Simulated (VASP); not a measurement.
# InGaN2 (Cm) in VASP: single point with r2SCAN

Aim: the single point of InGaN2 with r2SCAN.

All numbers are computed with VASP 6.6.1; they aren't measurements. Logs are shortened: lines on timing, memory, paths and dates and some standing lists are left out, and cuts for length are marked.

## Step 1: The cell of the first run

The structure is monoclinic, space group Cm (No. 8). The conventional cell has a = 12.348 Å, b = 3.354 Å, c = 5.850 Å, α = 90.00°, β = 117.86°, γ = 90.00°. Within 2.8 Å of In (site symmetry m) lie 4 N at 2.11 to 2.18 Å. In (site symmetry m) has 4 N at 2.12 to 2.15 Å within 2.8 Å. Ga (site symmetry m) has 4 N at 1.92 to 2.01 Å within 2.6 Å. Ga (site symmetry m) has 4 N at 1.97 to 2.00 Å within 2.6 Å. N (site symmetry m) has 2 Ga at 1.97 Å and 2 In at 2.15 Å within 2.6 Å. N (site symmetry m) has 2 Ga at 1.98 Å and 2 In at 2.14 Å within 2.6 Å. Within 2.6 Å of N (site symmetry m) lie 1 Ga at 1.92 Å and 3 In at 2.11 to 2.12 Å. Within 2.7 Å of N (site symmetry m) lie 3 Ga at 2.00 to 2.01 Å and 1 In at 2.18 Å.

## Step 2: Single point, r2SCAN

Input file POSCAR:

```
InGaN2
1.0
   -3.3536190913      0.0000000000      0.0000000000
    0.0000000000      5.8497913929     -0.0214683094
    1.6768095457     -2.9048550272     -5.4481523181
In Ga N
2 2 4
Direct
   -0.0046965230      0.3258489040     -0.0093930460
    0.7550065763      0.4250277921      0.5100131525
    0.5043470918      0.8421154044      0.0086941835
    0.2458534070      0.9099205780      0.4917068140
    0.7990910535      0.1105361093      0.5981821071
    0.3227708747      0.6796150683      0.6455417494
    0.5611184926      0.2094891581      0.1222369852
    0.0625090271      0.7434469857      0.1250180542
```

Input file INCAR.step1:

```
PREC = Accurate
ENCUT = 660
ISMEAR = 0
SIGMA = 0.1
LREAL = False
LASPH = True
NELM = 120
NBANDS = 46
GGA = PE
ALGO = Normal
EDIFF = 1E-5
LWAVE = True
LCHARG = False
GGA_COMPAT = False
```

Input file INCAR.step2:

```
PREC = Accurate
ENCUT = 660
EDIFF = 1E-6
ISMEAR = 0
SIGMA = 0.1
LREAL = False
LASPH = True
NELM = 120
ALGO = Normal
ISIF = 2
LWAVE = False
LCHARG = False
METAGGA = R2SCAN
LMIXTAU = True
NBANDS = 46
ISTART = 1
GGA_COMPAT = False
```

Input file KPOINTS:

```
Automatic mesh
0
Gamma
  6 6 6
```

Potentials or basis: VASP PAW PBE potentials, release 64 (In_d, Ga_d, N).

Started as:

```sh
> cat potpaw_PBE.64/In_d/POTCAR potpaw_PBE.64/Ga_d/POTCAR potpaw_PBE.64/N/POTCAR > POTCAR
> cp INCAR.step1 INCAR
> mpirun -np 1 vasp_std > vasp.out
> cp INCAR.step2 INCAR
> mpirun -np 1 vasp_std > vasp.out
```

OUTCAR:

```text
PREC = Accurate
   ENCUT = 660
   EDIFF = 1E-6
   ISMEAR = 0
   LREAL = False
   LASPH = True
   NELM = 120
   ISIF = 2
   METAGGA = R2SCAN
   ISTART = 1

 ion  position               nearest neighbor table
   1  0.995  0.326  0.991-   7 2.11   7 2.11   5 2.15   8 2.18   2 3.28   3 3.34   3 3.34   4 3.35
                             4 3.35   4 3.37   3 3.41   3 3.41   2 3.42   2 3.42
   2  0.755  0.425  0.510-   7 2.12   6 2.14   6 2.14   5 2.15   1 3.28   4 3.34   4 3.34   3 3.35
                             3 3.35   3 3.37   4 3.40   4 3.40   1 3.42   1 3.42
   3  0.504  0.842  0.009-   7 1.92   6 1.98   8 2.01   8 2.01   1 3.34   1 3.34   2 3.35   2 3.35
                             2 3.37   1 3.41   1 3.41
   4  0.246  0.910  0.492-   5 1.97   5 1.97   6 1.98   8 2.00   2 3.34   2 3.34   1 3.35   1 3.35
                             1 3.37   2 3.40   2 3.40
   5  0.799  0.111  0.598-   4 1.97   4 1.97   1 2.15   2 2.15
   6  0.323  0.680  0.646-   4 1.98   3 1.98   2 2.14   2 2.14
   7  0.561  0.209  0.122-   3 1.92   1 2.11   1 2.11   2 2.12
   8  0.063  0.743  0.125-   4 2.00   3 2.01   3 2.01   1 2.18

  LATTYP: Found a base centered monoclinic cell.
 ALAT       =    12.3483677319
 B/A-ratio  =     0.2715839991
 C/A-ratio  =     0.4737331211
 COS(beta)  =    -0.4672425279

  Lattice vectors:

 A1 = (   1.6768095457,  -2.9048550272,  -5.4481523181)
 A2 = (  -1.6768095456,  -2.9048550272,  -5.4481523181)
 A3 = (   0.0000000000,   5.8497913929,  -0.0214683094)

Analysis of symmetry for initial positions (statically):
=====================================================================
 Subroutine PRICEL returns:
 Original cell was already a primitive cell.

 Routine SETGRP: Setting up the symmetry group for a
 base centered monoclinic supercell.

 Subroutine GETGRP returns: Found  2 space group operations
 (whereof  2 operations were pure point group operations)
 out of a pool of  4 trial point group operations.

The static configuration has the point symmetry C_1h.

Analysis of symmetry for dynamics (positions and initial velocities):
=====================================================================
 Subroutine PRICEL returns:
 Original cell was already a primitive cell.

 Routine SETGRP: Setting up the symmetry group for a
 base centered monoclinic supercell.

 Subroutine GETGRP returns: Found  2 space group operations
 (whereof  2 operations were pure point group operations)
 out of a pool of  4 trial point group operations.

The dynamic configuration has the point symmetry C_1h.

 Subroutine INISYM returns: Found  2 space group operations
 (whereof  2 operations are pure point group operations),
 and found     1 'primitive' translations

----------------------------------------------------------------------------------------

                                     Primitive cell

  volume of cell :     107.0908

  direct lattice vectors                    reciprocal lattice vectors
    -3.353619091  0.000000000  0.000000000    -0.298185325 -0.000336147 -0.091595006
     0.000000000  5.849791393 -0.021468309     0.000000000  0.170612423 -0.090967419
     1.676809546 -2.904855027 -5.448152318     0.000000000 -0.000672294 -0.183190011

  length of vectors
     3.353619091  5.849830786  6.397830622     0.311936286  0.193348572  0.183191245

  position of ions in fractional coordinates (direct lattice)
     0.995303477  0.325848904  0.990606954
     0.755006576  0.425027792  0.510013153
     0.504347092  0.842115404  0.008694183
     0.245853407  0.909920578  0.491706814
     0.799091053  0.110536109  0.598182107
     0.322770875  0.679615068  0.645541749
     0.561118493  0.209489158  0.122236985
     0.062509027  0.743446986  0.125018054

  ion indices of the primitive-cell ions
   primitive index   ion index
                 1           1
                 2           2
                 3           3
                 4           4
                 5           5
                 6           6
                 7           7
                 8           8

----------------------------------------------------------------------------------------

 KPOINTS: Automatic mesh

Automatic generation of k-mesh.
 Grid dimensions read from file:
 generate k-points for:    6    6    6

 Generating k-lattice:

  Cartesian coordinates                     Fractional coordinates (reciprocal lattice)
    -0.049697554 -0.000056025 -0.015265834     0.166666667 -0.000000000 -0.000000000
     0.000000000  0.028435404 -0.015161236     0.000000000  0.166666667  0.000000000
     0.000000000 -0.000112049 -0.030531669     0.000000000 -0.000000000  0.166666667

  Length of vectors
     0.051989381  0.032224762  0.030531874

  Shift w.r.t. Gamma in fractional coordinates (k-lattice)
     0.000000000  0.000000000  0.000000000

 Subroutine IBZKPT returns following result:
 ===========================================

 Found     68 irreducible k-points:

 Following reciprocal coordinates:
            Coordinates               Weight
  0.000000  0.000000  0.000000      1.000000
  0.166667 -0.000000  0.000000      4.000000
  0.333333  0.000000  0.000000      4.000000
  0.500000 -0.000000  0.000000      2.000000
  0.000000  0.166667 -0.000000      2.000000
  0.166667  0.166667  0.000000      4.000000
[... 16 lines left out ...]
  0.333333 -0.000000  0.166667      4.000000
  0.500000 -0.000000  0.166667      4.000000
 [... further k-points ...]
   k-points           NKPTS =     68   k-points in BZ     NKDIM =     68   number of bands    NBANDS=     46
   number of dos      NEDOS =    301   number of ions     NIONS =      8
   total plane-waves  NPLWV =  75600
   dimension x,y,z NGX =    28 NGY =   50 NGZ =   54
   dimension x,y,z NGXF=    56 NGYF=  100 NGZF=  108
   ions per type =               2   2   4
   NGX,Y,Z   is equivalent  to a cutoff of  13.88, 14.21, 14.03 a.u.
   NGXF,Y,Z  is equivalent  to a cutoff of  27.76, 28.42, 28.06 a.u.
 SYSTEM =  unknown system
   PREC   = accura    normal or accurate (medium, high low for compatibility)
   ISTART =      1    job   : 0-new  1-cont  2-samecut
   ICHARG =      0    charge: 1-file 2-atom 10-const
   ISPIN  =      1    spin polarized calculation?
   LNONCOLLINEAR =      F non collinear calculations
   LSORBIT =      F    spin-orbit coupling
   LASPH  =      T    aspherical Exc in radial PAW
   ENCUT  =  660.0 eV  48.51 Ry    6.96 a.u.   7.02 12.25 13.40*2*pi/ulx,y,z
   NELM   =    120;   NELMIN=  2; NELMDL=  0     # of ELM steps
   EDIFF  = 0.1E-05   stopping-criterion for ELM
   LREAL  =      F    real-space projection
   EDIFFG = 0.1E-04   stopping-criterion for IOM
   NSW    =      0    number of steps for IOM
   IBRION =     -1    ionic relax: 0-MD 1-quasi-New 2-CG
   NFREE  =      0    steps in history (QN), initial steepest desc. (CG)
   ISIF   =      2    stress and relaxation
   ISYM   =      2    0-nonsym 1-usesym 2-fastsym
   POTIM  = 0.5000    time-step for ionic-motion
   TEBEG  =    0.0;   TEEND  =   0.0 temperature during run
   PSTRESS=    0.0 pullay stress
   NELECT =      72.0000    total number of electrons
   NUPDOWN=      -1.0000    fix difference up-down
   EMIN   =  10.00;   EMAX   =-10.00  energy-range for DOS
   EFERMI =   0.00;   METHOD = LEGACY
   ISMEAR =     0;   SIGMA  =   0.10  broadening in eV -4-tet -1-fermi 0-gaus
   EFERMI_NEDOS =   21; number of points for ismear=-14 and -15
   IALGO  =     38    algorithm
   IMIX   =      4    mixing-type and parameters
     AMIX     =   0.40;   BMIX     =  1.00
     AMIX_MAG =   1.60;   BMIX_MAG =  1.00
  volume/ion in A,a.u.               =      13.39        90.34
  Fermi-wavevector in a.u.,A,eV,Ry     =   1.434173  2.710194 27.985175  2.056852
  Thomas-Fermi vector in A             =   2.553611
   LORBIT       =      0    0 simple, 1 ext, 2 COOP (PROOUT), +10 PAW based schemes
   METAGGA = R2SCAN    functional components
   LHFCALC =     F    Hartree Fock is set to
   AEXX    =    0.0000 exact exchange contribution
   IVDW    =     0    specifies the selected vdW correction
   LEPSILON=     F    determine dielectric tensor
   LRPA    =     F    only Hartree local field effects (RPA)
 non-spin polarized calculation
 Gauss-broadening in eV      SIGMA  =   0.10
  energy-cutoff  :      660.00
  volume of cell :      107.09
 maximum number of plane-waves:      4143
   NGX = 15   NGY = 25   NGZ = 27

 number of electron      72.0000007 magnetization

 Free energy of the ion-electron system (eV)
  ---------------------------------------------------
  ext. energy  EPLUGINS =         0.00000000
  ---------------------------------------------------
  free energy    TOTEN  =      -107.22775359 eV

  energy without entropy =     -107.22775359  energy(sigma->0) =     -107.22775359

 E-fermi :   6.3119     XC(G=0): -11.9909

 val. band max:        5.9086908761   @ k =   0.0000   0.0000   0.0000
 cond. band min:       6.7359784888   @ k =   0.0000   0.0000   0.0000
 fundamental gap:      0.8272876126
 Fermi energy:         6.3118954734

 k-point     1 :       0.0000    0.0000    0.0000
  band No.  band energies     occupation
      1     -10.2039      2.00000
      2      -9.9268      2.00000
      3      -9.6914      2.00000
      4      -9.5822      2.00000
      5      -8.0495      2.00000
      6      -8.0444      2.00000
[... 38 lines left out ...]
     45      15.5817      0.00000
     46      16.0149      0.00000

 k-point     2 :       0.1667   -0.0000    0.0000
  band No.  band energies     occupation
      1     -10.0854      2.00000
      2      -9.9042      2.00000
      3      -9.6869      2.00000
      4      -9.5722      2.00000
      5      -8.0239      2.00000
      6      -8.0021      2.00000
[... 1070 lines left out ...]
 k-point    24 :       0.5000   -0.0000    0.1667
  band No.  band energies     occupation
      1      -9.9467      2.00000
      2      -9.7710      2.00000
      3      -9.6834      2.00000
      4      -9.5260      2.00000
      5      -8.0052      2.00000
      6      -7.9507      2.00000
[... 38 lines left out ...]
     45      14.5098      0.00000
     46      14.8215      0.00000

 [... further k-points ...]

------------------------ aborting loop because EDIFF is reached ----------------------------------------

  FORCE on cell =-STRESS in cart. coord.  units (eV):
  Direction    XX          YY          ZZ          XY          YZ          ZX
  --------------------------------------------------------------------------------------
  -------------------------------------------------------------------------------------
  Total        0.3655970      0.3229064      0.3953530      0.0000000     -0.0109803     -0.0000000
  in kB        5.4696668      4.8309761      5.9148437      0.0000000     -0.1642750     -0.0000000
  external PRESSURE =       5.4051622 kB  Pullay stress =       0.0000000 kB

 VOLUME and BASIS-vectors are now :
 -----------------------------------------------------------------------------
  energy-cutoff  :      660.00
  volume of cell :      107.09
      direct lattice vectors                 reciprocal lattice vectors
    -3.353619091  0.000000000  0.000000000    -0.298185325 -0.000336147 -0.091595006
     0.000000000  5.849791393 -0.021468309     0.000000000  0.170612423 -0.090967419
     1.676809546 -2.904855027 -5.448152318     0.000000000 -0.000672294 -0.183190011

 POSITION                                       TOTAL-FORCE (eV/Angst)
 -----------------------------------------------------------------------------------
     -1.67681     -0.97142     -5.40397         0.000000      0.020115     -0.002034
     -1.67681      1.00481     -2.78775         0.000000     -0.011555     -0.015583
     -1.67681      4.90094     -0.06545         0.000000     -0.008192     -0.012335
      0.00000      3.89451     -2.69843         0.000000      0.004998     -0.012928
     -1.67681     -1.09102     -3.26136        -0.000000      0.013629      0.000628
      0.00000      2.10040     -3.53160        -0.000000     -0.006881      0.017367
     -1.67681      0.87039     -0.67046         0.000000      0.016879     -0.004594
      0.00000      3.98585     -0.69708        -0.000000     -0.028992      0.029479
 -----------------------------------------------------------------------------------
    total drift:                               -0.000167      0.005087      0.008124

  FREE ENERGIE OF THE ION-ELECTRON SYSTEM (eV)
  ---------------------------------------------------
  free  energy   TOTEN  =      -107.2277535891 eV

  energy  without entropy=     -107.2277535890  energy(sigma->0) =     -107.22775359
```

It took 63 min on 1 thread of Intel Xeon 8259CL, shared host; peak memory 0.58 GiB.

Results:

- Free energy: -107.2278 eV
- Pressure: 0.5 GPa
- Largest force: 0.041 eV/Å
- Band gap on the k mesh: 0.83 eV

Forces in eV/Å, atoms in the order of the input:
```
In   0.000  0.020 -0.002
In   0.000 -0.012 -0.016
Ga   0.000 -0.008 -0.012
Ga   0.000  0.005 -0.013
N    0.000  0.014  0.001
N    0.000 -0.007  0.017
N    0.000  0.017 -0.005
N    0.000 -0.029  0.029
```

Stress tensor (GPa, compression positive):
```
 0.55  0.00  0.00
 0.00  0.48 -0.02
 0.00 -0.02  0.59
```

Caveat: the PAW data sets were made with another functional, which shifts forces and pressure a little; spin-orbit coupling is left out, which moves the levels of the heavy elements.
